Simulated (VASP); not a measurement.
Input of a VASP 6.6.1 run:

INCAR

```
  PREC = Accurate
  ENCUT = 750
  EDIFF = 1E-6
  ISMEAR = 0
  SIGMA = 0.05
  LREAL = False
  LASPH = True
  NELM = 120
  ALGO = Normal
  ISIF = 2
  LWAVE = False
  LCHARG = False
  GGA = PE
  NBANDS = 13
  GGA_COMPAT = False
```

The input KPOINTS:

```
Automatic mesh
0
Gamma
  8 8 8
```

POSCAR

```
Li2O
1.0
    0.0000000000      2.3129114561      2.3129114561
    2.3129114561      0.0000000000      2.3129114561
    2.3129114561      2.3129114561      0.0000000000
Li O
2 1
Direct
    0.2384993436      0.2500000000      0.2500000000
    0.7384993436      0.7500000000      0.7500000000
    0.0099774430      0.0000000000      0.0000000000
```

Potentials or basis: VASP PAW PBE potentials, release 64 (Li_sv, O).

Run with:

```sh
$ cat potpaw_PBE.64/Li_sv/POTCAR potpaw_PBE.64/O/POTCAR > POTCAR
$ mpirun -np 1 vasp_std > vasp.out
```

Task: Predict the pressure.

Result: -0.1 GPa.

Task: Estimate the largest force.

Result: 0.359 eV/Å.

Task: Estimate the band gap on the k mesh.

Result: 4.96 eV (least direct gap 5.23 eV).

Forces in eV/Å, atoms in the order of the input:
```
Li   0.025  0.127  0.127
Li  -0.025  0.127  0.127
O    0.000 -0.254 -0.254
```

Caveat: the cell differs from its parent crystal (atoms displaced along a vibrational mode). A k mesh can miss the band edges.

Run time: the PBE single point behind this (3 atoms in its input) needed 73 s of wall time on one MPI rank of Intel Xeon 8259CL. The host was shared, so the time is rough.
